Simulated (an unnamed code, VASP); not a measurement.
**Sc: VASP beside the unnamed code**

```
Sc
1.0
     0.00000    2.32726    2.38402
     2.32726    0.00000    2.38402
     2.32726    2.32726    0.00000
Sc
1
Cartesian
  0.0000 0.0000 0.0000
```

Change from the starting cell: strain +0.025 along x and y, +0.050 along z, atoms carried along.

Alike in both runs: task single point; functional r2SCAN; k mesh 18 × 18 × 18; occupations gaussian, width 0.15 eV; no spin polarisation.

```csv
,VASP,unnamed code
version,VASP 6.6.1,unnamed code
potentials or method,"VASP PAW PBE potentials, release 64 (Sc_sv)","scalar-relativistic, plane waves, PAW"
plane-wave cutoff (eV),520,500
valence electrons in the cell,11,11
```

The unnamed code gave:

| Item | Value |
| --- | --- |
| gap on the k mesh at the Fermi level (eV) | none |
| pressure (GPa) | -1.4 |
| traceless stress, the component that is largest in VASP (GPa) | -0.27 |

Q: What did VASP give for the same quantities?

A: gap on the k mesh at the Fermi level (eV): none; pressure (GPa): -1.2; traceless stress, the component that is largest in VASP (GPa): -0.27.

VASP's potentials were made for PBE, not for r2SCAN. A gap of «none» marks a metal or a gap that the smearing closes. The functional is the same, so the differences come from potentials, cutoffs and numerics.

Cost of the runs:

|  | VASP | unnamed code |
| --- | --- | --- |
| wall time | not given | 11 s |
| run on | 1 core | 1 thread |
| processor | AMD EPYC 9R45 (Zen 5) | Arm Neoverse V2 |
| launch command | `mpirun -np 1 vasp_std > vasp.out` | `dft run input.yaml --threads 1 --pin off --max-ram 2560MiB --backend cpu --events-out ev --progress --plain --runs-dir out` |

Each run was timed once on a host shared with other jobs, which can slow it. A time includes anything else that the run computed. The unnamed code was a development build. These times show the scale of the cost.
